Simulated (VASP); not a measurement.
Wanted: the native input for a VASP 6.6.1 run.

| Property | Result |
| --- | --- |
| Task | single point |
| Functional | PBE |
| Dispersion | D3(BJ) |
| Potentials or basis | VASP PAW PBE potentials, release 64 (B, H) |
| Cutoff | 420 eV |
| k mesh | 2 × 2 × 1 |
| Occupations | gaussian, width 0.05 eV |
| Spin | no spin polarisation |
| Dipole correction | yes |
| Further INCAR settings | ALGO = Normal; EDIFF = 1e-06; NBANDS = 16; NELMDL = -8 |

The structure of B2H6 lies in POSCAR:

```
BH3
1.0
    7.6671877233      0.0000000000      0.0000000000
    0.0000000000      7.6671877233      0.0000000000
    0.0000000000      0.0000000000     31.0057005398
B H
2 6
Direct
    0.1613727729      0.3761122600      0.6622866650
    0.2895650165      0.2774374562      0.6222679874
    0.1685165122      0.2138230421      0.6482494703
    0.2780027286      0.4409211243      0.6353438640
    0.0217125255      0.4350736820      0.6532468050
    0.2178322697      0.3825338609      0.6981954533
    0.2372183857      0.2683938717      0.5859462095
    0.4284033107      0.2195900114      0.6323215224
```

One way to write it, as run:

INCAR

```
  ALGO = Normal
  DIPOL = 0.5 0.5 0.642
  EDIFF = 1E-6
  ENCUT = 420
  GGA = PE
  GGA_COMPAT = False
  IDIPOL = 3
  ISIF = 2
  ISMEAR = 0
  IVDW = 12
  LASPH = True
  LCHARG = True
  LDIPOL = True
  LELF = True
  LREAL = False
  LVACPOTAV = True
  LVHAR = True
  LWAVE = False
  NBANDS = 16
  NELM = 120
  NELMDL = -8
  PREC = Accurate
  SIGMA = 0.05
```

KPOINTS

```
k-points
0
Gamma
  2 2 1
```

Potentials or basis: VASP PAW PBE potentials, release 64 (B, H).

Launch:

```console
$ cat potpaw_PBE.64/B/POTCAR potpaw_PBE.64/H/POTCAR > POTCAR
$ mpirun -np 1 vasp_std > vasp.out
```

It gave:

- Largest force: 0.056 eV/Å
- Gap between the frontier levels: 5.78 eV (least direct gap 5.79 eV)
- Dispersion energy per atom: -0.012 eV
- Ionisation potential of the upper face: 7.86 eV

It took 7.6 min on 1 thread of Intel(R) Xeon(R) Platinum 8488C (Sapphire Rapids) (shared host), peak memory 1 GiB.
